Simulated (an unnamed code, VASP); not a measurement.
## Two plane-wave programs on P

```
P
1.0
     4.62750    0.00000    0.00000
     0.00000    3.29187    0.00000
     0.00000    0.00000   27.81958
P
4
Direct
  0.09124 0.00000 0.37893
  0.40876 0.50000 0.37893
  0.59124 0.50000 0.30404
  0.90876 0.00000 0.30404
```

Alike in both runs: task single point; functional PBE; k mesh 6 × 8 × 1; occupations fermi-dirac, width 0.02 eV; no spin polarisation.

|  | VASP | unnamed code |
| --- | --- | --- |
| version | VASP 6.6.1 | unnamed code |
| potentials or method | VASP PAW PBE potentials, release 64 (P) | plane waves, PAW |
| plane-wave cutoff (eV) | 520 | 420 |
| valence electrons in the cell | 20 | 20 |

```csv
,VASP,unnamed code,unnamed code less VASP
gap on the k mesh at the Fermi level (eV),0.93,0.91,-0.016
rms of the force components (eV/Å),0.121,0.149,+0.0278
```

Atom by atom the forces differ by 0.029 eV/Å (rms over components). The functional is the same, so the differences come from potentials, cutoffs and numerics.

Run times:

|  | VASP | unnamed code |
| --- | --- | --- |
| wall time | not given | 4.1 s |
| run on | 1 core | 2 threads |
| processor | Intel Xeon 6975P-C (Granite Rapids) | AMD EPYC 7R13 (Zen 3) |
| launch command | `mpirun -np 1 vasp_std > vasp.out` | `dft run input.yaml --threads 2 --pin off --max-ram 20275MiB --backend cpu --events-out ev --progress --plain --runs-dir out` |

Each time is that of a single run on a host shared with other jobs, which can slow it. A run may also have computed things that aren't shown. The unnamed code was a development build. These times show the scale of the cost.
